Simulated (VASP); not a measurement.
# MnO (Fm-3m) in VASP: further runs, part 2 of 3

VASP 6.6.1. Earlier steps stand in the parts before.

## 3. Single point, PBE (8.63 Å³/atom)

Contents of INCAR:

```
PREC = Accurate ; ENCUT = 600
EDIFF = 1E-6 ; ISMEAR = 0
SIGMA = 0.05 ; LREAL = False
LASPH = True ; NELM = 120
ALGO = Normal ; ISIF = 2
LWAVE = False ; LCHARG = False
GGA = PE ; NBANDS = 16
GGA_COMPAT = False
```

Contents of KPOINTS:

```
regular mesh
0
Gamma
  14 14 14
```

Contents of POSCAR:

```
MnO
1.0
    0.0000000000      2.0511003835      2.0511003835
    2.0511003835      0.0000000000      2.0511003835
    2.0511003835      2.0511003835      0.0000000000
Mn O
1 1
Direct
    0.0000000000      0.0000000000      0.0000000000
    0.5000000000      0.5000000000      0.5000000000
```

Potentials or basis: VASP PAW PBE potentials, release 64 (Mn_pv, O).

Launch:

```sh
cat potpaw_PBE.64/Mn_pv/POTCAR potpaw_PBE.64/O/POTCAR > POTCAR
mpirun -np 1 vasp_std > vasp.out
```

OUTCAR:

```text
PREC = Accurate
   ENCUT = 600
   EDIFF = 1E-6
   ISMEAR = 0
   LREAL = False
   LASPH = True
   NELM = 120
   ISIF = 2
   GGA = PE

 ion  position               nearest neighbor table
   1  0.000  0.000  0.000-   2 2.05   2 2.05   2 2.05   2 2.05   2 2.05   2 2.05
   2  0.500  0.500  0.500-   1 2.05   1 2.05   1 2.05   1 2.05   1 2.05   1 2.05

  LATTYP: Found a face centered cubic cell.
 ALAT       =     4.1022007670

  Lattice vectors:

 A1 = (   0.0000000000,   2.0511003835,   2.0511003835)
 A2 = (   2.0511003835,   0.0000000000,   2.0511003835)
 A3 = (   2.0511003835,   2.0511003835,   0.0000000000)

Analysis of symmetry for initial positions (statically):
=====================================================================
 Subroutine PRICEL returns:
 Original cell was already a primitive cell.

 Routine SETGRP: Setting up the symmetry group for a
 face centered cubic supercell.

 Subroutine GETGRP returns: Found 48 space group operations
 (whereof 48 operations were pure point group operations)
 out of a pool of 48 trial point group operations.

The static configuration has the point symmetry O_h .

Analysis of symmetry for dynamics (positions and initial velocities):
=====================================================================
 Subroutine PRICEL returns:
 Original cell was already a primitive cell.

 Routine SETGRP: Setting up the symmetry group for a
 face centered cubic supercell.

 Subroutine GETGRP returns: Found 48 space group operations
 (whereof 48 operations were pure point group operations)
 out of a pool of 48 trial point group operations.

The dynamic configuration has the point symmetry O_h .

 Subroutine INISYM returns: Found 48 space group operations
 (whereof 48 operations are pure point group operations),
 and found     1 'primitive' translations

----------------------------------------------------------------------------------------

                                     Primitive cell

  volume of cell :      17.2580

  direct lattice vectors                    reciprocal lattice vectors
     0.000000000  2.051100384  2.051100384    -0.243771589  0.243771589  0.243771589
     2.051100384  0.000000000  2.051100384     0.243771589 -0.243771589  0.243771589
     2.051100384  2.051100384  0.000000000     0.243771589  0.243771589 -0.243771589

  length of vectors
     2.900693980  2.900693980  2.900693980     0.422224778  0.422224778  0.422224778

  position of ions in fractional coordinates (direct lattice)
     0.000000000  0.000000000  0.000000000
     0.500000000  0.500000000  0.500000000

  ion indices of the primitive-cell ions
   primitive index   ion index
                 1           1
                 2           2

----------------------------------------------------------------------------------------

 KPOINTS: regular mesh

Automatic generation of k-mesh.
 Grid dimensions read from file:
 generate k-points for:   14   14   14

 Generating k-lattice:

  Cartesian coordinates                     Fractional coordinates (reciprocal lattice)
    -0.017412256  0.017412256  0.017412256     0.071428571  0.000000000  0.000000000
     0.017412256 -0.017412256  0.017412256     0.000000000  0.071428571  0.000000000
     0.017412256  0.017412256 -0.017412256     0.000000000  0.000000000  0.071428571

  Length of vectors
     0.030158913  0.030158913  0.030158913

  Shift w.r.t. Gamma in fractional coordinates (k-lattice)
     0.000000000  0.000000000  0.000000000

 Subroutine IBZKPT returns following result:
 ===========================================

 Found    104 irreducible k-points:

 Following reciprocal coordinates:
            Coordinates               Weight
  0.000000  0.000000  0.000000      1.000000
  0.071429  0.000000  0.000000      8.000000
  0.142857  0.000000  0.000000      8.000000
  0.214286  0.000000  0.000000      8.000000
  0.285714  0.000000  0.000000      8.000000
  0.357143  0.000000  0.000000      8.000000
[... 16 lines left out ...]
  0.214286  0.142857  0.000000     24.000000
  0.285714  0.142857  0.000000     24.000000
 [... further k-points ...]
   k-points           NKPTS =    104   k-points in BZ     NKDIM =    104   number of bands    NBANDS=     16
   number of dos      NEDOS =    301   number of ions     NIONS =      2
   total plane-waves  NPLWV =  13824
   dimension x,y,z NGX =    24 NGY =   24 NGZ =   24
   dimension x,y,z NGXF=    48 NGYF=   48 NGZF=   48
   ions per type =               1   1
   NGX,Y,Z   is equivalent  to a cutoff of  13.75, 13.75, 13.75 a.u.
   NGXF,Y,Z  is equivalent  to a cutoff of  27.51, 27.51, 27.51 a.u.
 SYSTEM =  unknown system
   PREC   = accura    normal or accurate (medium, high low for compatibility)
   ISTART =      0    job   : 0-new  1-cont  2-samecut
   ICHARG =      2    charge: 1-file 2-atom 10-const
   ISPIN  =      1    spin polarized calculation?
   LNONCOLLINEAR =      F non collinear calculations
   LSORBIT =      F    spin-orbit coupling
   LASPH  =      T    aspherical Exc in radial PAW
   ENCUT  =  600.0 eV  44.10 Ry    6.64 a.u.   5.79  5.79  5.79*2*pi/ulx,y,z
   NELM   =    120;   NELMIN=  2; NELMDL= -5     # of ELM steps
   EDIFF  = 0.1E-05   stopping-criterion for ELM
   LREAL  =      F    real-space projection
   EDIFFG = 0.1E-04   stopping-criterion for IOM
   NSW    =      0    number of steps for IOM
   IBRION =     -1    ionic relax: 0-MD 1-quasi-New 2-CG
   NFREE  =      0    steps in history (QN), initial steepest desc. (CG)
   ISIF   =      2    stress and relaxation
   ISYM   =      2    0-nonsym 1-usesym 2-fastsym
   POTIM  = 0.5000    time-step for ionic-motion
   TEBEG  =    0.0;   TEEND  =   0.0 temperature during run
   PSTRESS=    0.0 pullay stress
   NELECT =      19.0000    total number of electrons
   NUPDOWN=      -1.0000    fix difference up-down
   EMIN   =  10.00;   EMAX   =-10.00  energy-range for DOS
   EFERMI =   0.00;   METHOD = LEGACY
   ISMEAR =     0;   SIGMA  =   0.05  broadening in eV -4-tet -1-fermi 0-gaus
   EFERMI_NEDOS =   21; number of points for ismear=-14 and -15
   IALGO  =     38    algorithm
   IMIX   =      4    mixing-type and parameters
     AMIX     =   0.40;   BMIX     =  1.00
     AMIX_MAG =   1.60;   BMIX_MAG =  1.00
  volume/ion in A,a.u.               =       8.63        58.23
  Fermi-wavevector in a.u.,A,eV,Ry     =   1.690425  3.194439 38.879125  2.857535
  Thomas-Fermi vector in A             =   2.772374
   LORBIT       =      0    0 simple, 1 ext, 2 COOP (PROOUT), +10 PAW based schemes
   GGA     = PE    functional components
   LHFCALC =     F    Hartree Fock is set to
   AEXX    =    0.0000 exact exchange contribution
   IVDW    =     0    specifies the selected vdW correction
   LEPSILON=     F    determine dielectric tensor
   LRPA    =     F    only Hartree local field effects (RPA)
 non-spin polarized calculation
 Gauss-broadening in eV      SIGMA  =   0.05
  energy-cutoff  :      600.00
  volume of cell :       17.26
 maximum number of plane-waves:       588
   NGX = 11   NGY = 11   NGZ = 11

 number of electron      19.0000003 magnetization

 Free energy of the ion-electron system (eV)
  ---------------------------------------------------
  ext. energy  EPLUGINS =         0.00000000
  ---------------------------------------------------
  free energy    TOTEN  =       -14.84981263 eV

  energy without entropy =      -14.84260235  energy(sigma->0) =      -14.84620749

 E-fermi :  10.3254     XC(G=0): -13.4266

 val. band max:       10.3236667048   @ k =   0.4286   0.2857   0.0000
 cond. band min:      10.3314242646   @ k =  -0.4286   0.1429   0.0714
 fundamental gap:      0.0077575597
 Fermi energy:        10.3254027068

 k-point     1 :       0.0000    0.0000    0.0000
  band No.  band energies     occupation
      1     -37.9420      2.00000
      2     -37.9420      2.00000
      3     -37.9420      2.00000
      4     -11.9487      2.00000
      5       5.5428      2.00000
      6       5.5428      2.00000
[... 8 lines left out ...]
     15      29.9021      0.00000
     16      29.9021      0.00000
[... 419 lines left out ...]
 k-point    24 :       0.2857    0.1429    0.0000
  band No.  band energies     occupation
      1     -38.0362      2.00000
      2     -37.9663      2.00000
      3     -37.9632      2.00000
      4     -11.1757      2.00000
      5       2.3993      2.00000
      6       4.1200      2.00000
[... 8 lines left out ...]
     15      26.1907      0.00000
     16      27.3177      0.00000

 [... further k-points ...]

------------------------ aborting loop because EDIFF is reached ----------------------------------------

  FORCE on cell =-STRESS in cart. coord.  units (eV):
  Direction    XX          YY          ZZ          XY          YZ          ZX
  --------------------------------------------------------------------------------------
  -------------------------------------------------------------------------------------
  Total        0.0772054      0.0772054      0.0772054      0.0000000      0.0000000      0.0000000
  in kB        7.1674987      7.1674987      7.1674987      0.0000000      0.0000000      0.0000000
  external PRESSURE =       7.1674987 kB  Pullay stress =       0.0000000 kB

 VOLUME and BASIS-vectors are now :
 -----------------------------------------------------------------------------
  energy-cutoff  :      600.00
  volume of cell :       17.26
      direct lattice vectors                 reciprocal lattice vectors
     0.000000000  2.051100384  2.051100384    -0.243771589  0.243771589  0.243771589
     2.051100384  0.000000000  2.051100384     0.243771589 -0.243771589  0.243771589
     2.051100384  2.051100384  0.000000000     0.243771589  0.243771589 -0.243771589

 POSITION                                       TOTAL-FORCE (eV/Angst)
 -----------------------------------------------------------------------------------
      0.00000      0.00000      0.00000         0.000000     -0.000000     -0.000000
      2.05110      2.05110      2.05110        -0.000000      0.000000      0.000000
 -----------------------------------------------------------------------------------
    total drift:                                0.000000     -0.000000     -0.000000

  FREE ENERGIE OF THE ION-ELECTRON SYSTEM (eV)
  ---------------------------------------------------
  free  energy   TOTEN  =       -14.8498126322 eV

  energy  without entropy=      -14.8426023500  energy(sigma->0) =      -14.84620749
```

It took 9.7 s on 1 thread of Intel Xeon 6975P-C (Granite Rapids), shared host; peak memory 0.16 GiB.

Results:

* Free energy: -14.8498 eV
* Pressure: 0.7 GPa
* Band gap on the k mesh: zero (an odd number of electrons rules out a gap without spin polarisation)

Caveat: an odd number of electrons without spin polarisation forces a metal; a magnetic or distorted state may lie lower; the run has no spin polarisation; semilocal functionals often make such compounds metallic where correlation or magnetic order opens a gap, which also shifts bond lengths. Spin polarisation is off, so any magnetic state and its effect on volume and gap are missing.

## 4. Single point, PBE (8.80 Å³/atom)

This run uses another cell than the first one, of 8.80 Å³/atom.

Contents of INCAR:

```
PREC = Accurate
ENCUT = 600
EDIFF = 1E-6
ISMEAR = 0
SIGMA = 0.05
LREAL = False
LASPH = True
NELM = 120
ALGO = Normal
ISIF = 2
LWAVE = False
LCHARG = False
GGA = PE
NBANDS = 16
GGA_COMPAT = False
```

KPOINTS is that of step 3.

Contents of POSCAR:

```
MnO
1.0
    0.0000000000      2.0646842256      2.0646842256
    2.0646842256      0.0000000000      2.0646842256
    2.0646842256      2.0646842256      0.0000000000
Mn O
1 1
Direct
    0.0000000000      0.0000000000      0.0000000000
    0.5000000000      0.5000000000      0.5000000000
```

Launch:

```sh
cat potpaw_PBE.64/Mn_pv/POTCAR potpaw_PBE.64/O/POTCAR > POTCAR
mpirun -np 1 vasp_std > vasp.out
```

Run time: 10 s. Hardware: 1 thread of Intel Xeon 6975P-C (Granite Rapids), shared host; peak memory 0.16 GiB.

Results (log left out):

```yaml
Free_energy: -14.8471 eV
Pressure: -4.0 GPa
Band_gap_on_the_k_mesh: zero (an odd number of electrons rules out a gap without spin polarisation)
```

Levels at points of the mesh, in eV from the Fermi level:
| k point | band 7 | band 8 | band 9 | band 10 | band 11 | band 12 | band 13 | band 14 |
| --- | --- | --- | --- | --- | --- | --- | --- | --- |
| (0.00, 0.00, 0.00) | -4.69 | -1.68 | -1.68 | -1.68 | -0.90 | -0.90 | 1.54 | 15.47 |
| (0.50, 0.00, 0.00) | -7.00 | -0.21 | -0.21 | 0.04 | 2.38 | 2.38 | 4.91 | 10.64 |
| (0.50, 0.50, 0.00) | -5.83 | -3.40 | -0.20 | 0.27 | 0.27 | 0.52 | 8.04 | 9.76 |

Caveat: the cell stands under tension; an odd number of electrons without spin polarisation forces a metal; a magnetic or distorted state may lie lower; the run has no spin polarisation; semilocal functionals often make such compounds metallic where correlation or magnetic order opens a gap, which also shifts bond lengths.

## 5. Single point, PBE (8.97 Å³/atom)

This run uses another cell than the first one, of 8.97 Å³/atom.

Contents of INCAR:

```
SYSTEM = MnO
PREC     = Accurate       ! precision mode
ENCUT    = 600            ! plane-wave cutoff, eV
EDIFF    = 1E-6           ! SCF threshold, eV
ISMEAR   = 0              ! smearing method
SIGMA    = 0.05           ! smearing width, eV
LREAL    = .FALSE.        ! projectors in reciprocal space
LASPH    = .TRUE.         ! aspherical terms in the spheres
NELM     = 120            ! most SCF steps
ALGO     = Normal         ! electronic algorithm
ISIF     = 2              ! what is computed and relaxed
LWAVE    = .FALSE.        ! write WAVECAR
LCHARG   = .FALSE.        ! write CHGCAR
GGA      = PE             ! functional
NBANDS   = 16             ! bands
GGA_COMPAT= .FALSE.
```

Contents of KPOINTS:

```
regular mesh
0
G
  14 14 14
  0 0 0
```

Contents of POSCAR:

```
MnO
1.0
    0.0000000000      2.0780916417      2.0780916417
    2.0780916417      0.0000000000      2.0780916417
    2.0780916417      2.0780916417      0.0000000000
Mn O
1 1
Direct
    0.0000000000      0.0000000000      0.0000000000
    0.5000000000      0.5000000000      0.5000000000
```

Potentials or basis: VASP PAW PBE potentials, release 64 (Mn_pv, O).

Launch:

```sh
cat potpaw_PBE.64/Mn_pv/POTCAR potpaw_PBE.64/O/POTCAR > POTCAR
mpirun -np 1 vasp_std > vasp.out
```

OUTCAR:

```text
SYSTEM = MnO
   PREC = Accurate
   ENCUT = 600
   EDIFF = 1E-6
   ISMEAR = 0
   LREAL = .FALSE.
   LASPH = .TRUE.
   NELM = 120
   ISIF = 2
   GGA = PE

 ion  position               nearest neighbor table
   1  0.000  0.000  0.000-   2 2.08   2 2.08   2 2.08   2 2.08   2 2.08   2 2.08
   2  0.500  0.500  0.500-   1 2.08   1 2.08   1 2.08   1 2.08   1 2.08   1 2.08

  LATTYP: Found a face centered cubic cell.
 ALAT       =     4.1561832834

  Lattice vectors:

 A1 = (   0.0000000000,   2.0780916417,   2.0780916417)
 A2 = (   2.0780916417,   0.0000000000,   2.0780916417)
 A3 = (   2.0780916417,   2.0780916417,   0.0000000000)

Analysis of symmetry for initial positions (statically):
=====================================================================
 Subroutine PRICEL returns:
 Original cell was already a primitive cell.

 Routine SETGRP: Setting up the symmetry group for a
 face centered cubic supercell.

 Subroutine GETGRP returns: Found 48 space group operations
 (whereof 48 operations were pure point group operations)
 out of a pool of 48 trial point group operations.

The static configuration has the point symmetry O_h .

Analysis of symmetry for dynamics (positions and initial velocities):
=====================================================================
 Subroutine PRICEL returns:
 Original cell was already a primitive cell.

 Routine SETGRP: Setting up the symmetry group for a
 face centered cubic supercell.

 Subroutine GETGRP returns: Found 48 space group operations
 (whereof 48 operations were pure point group operations)
 out of a pool of 48 trial point group operations.

The dynamic configuration has the point symmetry O_h .

 Subroutine INISYM returns: Found 48 space group operations
 (whereof 48 operations are pure point group operations),
 and found     1 'primitive' translations

[... 107 lines left out ...]
   EMIN   =  10.00;   EMAX   =-10.00  energy-range for DOS
   EFERMI =   0.00;   METHOD = LEGACY
   ISMEAR =     0;   SIGMA  =   0.05  broadening in eV -4-tet -1-fermi 0-gaus
   EFERMI_NEDOS =   21; number of points for ismear=-14 and -15
   IALGO  =     38    algorithm
   IMIX   =      4    mixing-type and parameters
     AMIX     =   0.40;   BMIX     =  1.00
     AMIX_MAG =   1.60;   BMIX_MAG =  1.00
  volume/ion in A,a.u.               =       8.97        60.56
  Fermi-wavevector in a.u.,A,eV,Ry     =   1.668468  3.152948 37.875722  2.783787
  Thomas-Fermi vector in A             =   2.754310
   LORBIT       =      0    0 simple, 1 ext, 2 COOP (PROOUT), +10 PAW based schemes
   GGA     = PE    functional components
   LHFCALC =     F    Hartree Fock is set to
   AEXX    =    0.0000 exact exchange contribution
   IVDW    =     0    specifies the selected vdW correction
   LEPSILON=     F    determine dielectric tensor
   LRPA    =     F    only Hartree local field effects (RPA)
 non-spin polarized calculation
 Gauss-broadening in eV      SIGMA  =   0.05
  energy-cutoff  :      600.00
  volume of cell :       17.95
 maximum number of plane-waves:       612
   NGX = 11   NGY = 11   NGZ = 11

 number of electron      19.0000013 magnetization

 Free energy of the ion-electron system (eV)
  ---------------------------------------------------
  ext. energy  EPLUGINS =         0.00000000
  ---------------------------------------------------
  free energy    TOTEN  =       -14.83463917 eV

  energy without entropy =      -14.82689731  energy(sigma->0) =      -14.83076824

 E-fermi :   9.7402     XC(G=0): -13.1883

 val. band max:        9.7347438155   @ k =   0.4286   0.1429   0.0000
 cond. band min:       9.7430473042   @ k =   0.4286   0.2857   0.0000
 fundamental gap:      0.0083034887
 Fermi energy:         9.7401735131

 k-point     1 :       0.0000    0.0000    0.0000
  band No.  band energies     occupation
      1     -38.4960      2.00000
      2     -38.4960      2.00000
      3     -38.4960      2.00000
      4     -12.1610      2.00000
      5       5.1375      2.00000
      6       5.1375      2.00000
[... 433 lines left out ...]
      3     -38.5142      2.00000
      4     -11.4430      2.00000
      5       2.1120      2.00000
      6       3.7872      2.00000
[... 8 lines left out ...]
     15      25.1923      0.00000
     16      26.3508      0.00000

 [... further k-points ...]
[... 5 lines left out ...]
  --------------------------------------------------------------------------------------
  -------------------------------------------------------------------------------------
  Total       -0.9250372     -0.9250372     -0.9250372     -0.0000000     -0.0000000      0.0000000
  in kB      -82.5744484    -82.5744484    -82.5744484     -0.0000000     -0.0000000      0.0000000
  external PRESSURE =     -82.5744484 kB  Pullay stress =       0.0000000 kB

 VOLUME and BASIS-vectors are now :
 -----------------------------------------------------------------------------
  energy-cutoff  :      600.00
  volume of cell :       17.95
      direct lattice vectors                 reciprocal lattice vectors
     0.000000000  2.078091642  2.078091642    -0.240605366  0.240605366  0.240605366
     2.078091642  0.000000000  2.078091642     0.240605366 -0.240605366  0.240605366
     2.078091642  2.078091642  0.000000000     0.240605366  0.240605366 -0.240605366

 POSITION                                       TOTAL-FORCE (eV/Angst)
 -----------------------------------------------------------------------------------
      0.00000      0.00000      0.00000         0.000000     -0.000000     -0.000000
      2.07809      2.07809      2.07809        -0.000000      0.000000      0.000000
 -----------------------------------------------------------------------------------
    total drift:                                0.000000     -0.000000     -0.000000

  FREE ENERGIE OF THE ION-ELECTRON SYSTEM (eV)
  ---------------------------------------------------
  free  energy   TOTEN  =       -14.8346391714 eV

  energy  without entropy=      -14.8268973149  energy(sigma->0) =      -14.83076824
```

Wall time 9.7 s (1 thread of Intel Xeon 6975P-C (Granite Rapids), shared host); peak memory 0.16 GiB.

Results:

* Free energy: -14.8346 eV
* Pressure: -8.3 GPa
* Band gap on the k mesh: zero (an odd number of electrons rules out a gap without spin polarisation)

Caveat: the cell stands under tension; an odd number of electrons without spin polarisation forces a metal; a magnetic or distorted state may lie lower; the run has no spin polarisation; semilocal functionals often make such compounds metallic where correlation or magnetic order opens a gap, which also shifts bond lengths.

(Continued in part 3 of 3.)
